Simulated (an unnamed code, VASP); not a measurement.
## BiTe: VASP beside the unnamed code

The input POSCAR:

```
BiTe
1.0
    2.4064474992      1.3893631114      3.2950275793
   -2.4064474992      1.3893631114      3.2950275793
    0.0000000000     -2.7787262229      3.2950275793
Bi Te
1 1
Direct
    0.5000000000      0.5000000000      0.5000000000
    0.0000000000      0.0000000000      0.0000000000
```

File INCAR.step1:

```
PREC = Accurate
ENCUT = 520
ISMEAR = -1
SIGMA = 0.03
LREAL = F
LASPH = T
NELM = 100
NBANDS = 18
GGA = PE
ALGO = Normal
EDIFF = 1E-4
LWAVE = T
LCHARG = F
```

INCAR.step2

```
PREC = Accurate
ENCUT = 520
EDIFF = 1E-8
ISMEAR = -1
SIGMA = 0.03
LREAL = F
LASPH = T
NELM = 100
ALGO = Normal
ISIF = 2
LWAVE = F
LCHARG = F
METAGGA = R2SCAN
LMIXTAU = T
LEFG = T
NBANDS = 18
ISTART = 1
```

File KPOINTS:

```
Automatic mesh
0
Gamma
  11 11 11
```

Input for the unnamed code:

```yaml
crystal:
  lattice:
    - [2.4064474992, 1.3893631114, 3.2950275793]
    - [-2.4064474992, 1.3893631114, 3.2950275793]
    - [0.0, -2.7787262229, 3.2950275793]
  atoms:
    - { symbol: Bi, position: [0.5, 0.5, 0.5] }
    - { symbol: Te, position: [0.0, 0.0, 0.0] }
kpoints:
  mp_grid: { grid: [11, 11, 11] }
scf:
  occupations: { method: fermi_dirac, width: 0.03 }
hamiltonian:
  xc: r2scan
  pseudopotentials: { kind: paw }
output:
  forces: true
  stress: true
  eigenvalues: true
  efg: { contact_densities: true }
```

Change from the starting cell: volume scaled by 0.98, PAW files.

Alike in both runs: task electric field gradients; functional r2SCAN; k mesh 11 × 11 × 11; occupations fermi-dirac, width 0.03 eV; no spin polarisation.

|  | VASP | unnamed code |
| --- | --- | --- |
| version | VASP 6.6.1 | unnamed code |
| potentials or method | VASP PAW PBE potentials, release 64 (Bi_d, Te) | PAW with the unnamed code's default frozen-core files, scalar-relativistic |
| plane-wave cutoff (eV) | 520 | 500 |
| valence electrons in the cell | 21 | 31 |

The unnamed code gave:

- pressure (GPa): 0.2
- traceless stress, the component that is largest in VASP (GPa): -0.07
- size of Vzz on the site where it differs most (V/Å²): 145.6

Problem. Which values does VASP return?

Solution. Pressure (GPa): 0.2; traceless stress, the component that is largest in VASP (GPa): -0.06; size of Vzz on the site where it differs most (V/Å²): 141.4.

VASP's potentials were made for PBE, not for r2SCAN. VASP's potentials hold 21 valence electrons a cell and the unnamed code's 31, so a difference there can come from the potentials and not from the codes.

Neither program's run includes spin-orbit coupling.

Cost of the runs:

- unnamed code: 14 s of wall time on 1 thread of an Intel Xeon 6975P-C (Granite Rapids), started by `dft run input.yaml --threads 1 --pin off --max-ram 2048MiB --backend cpu --events-out ev --progress --plain --runs-dir out`.

Each run was timed once on a host shared with other jobs, which can slow it. A time includes anything else that the run computed. The unnamed code was a development build. These times show the scale of the cost.
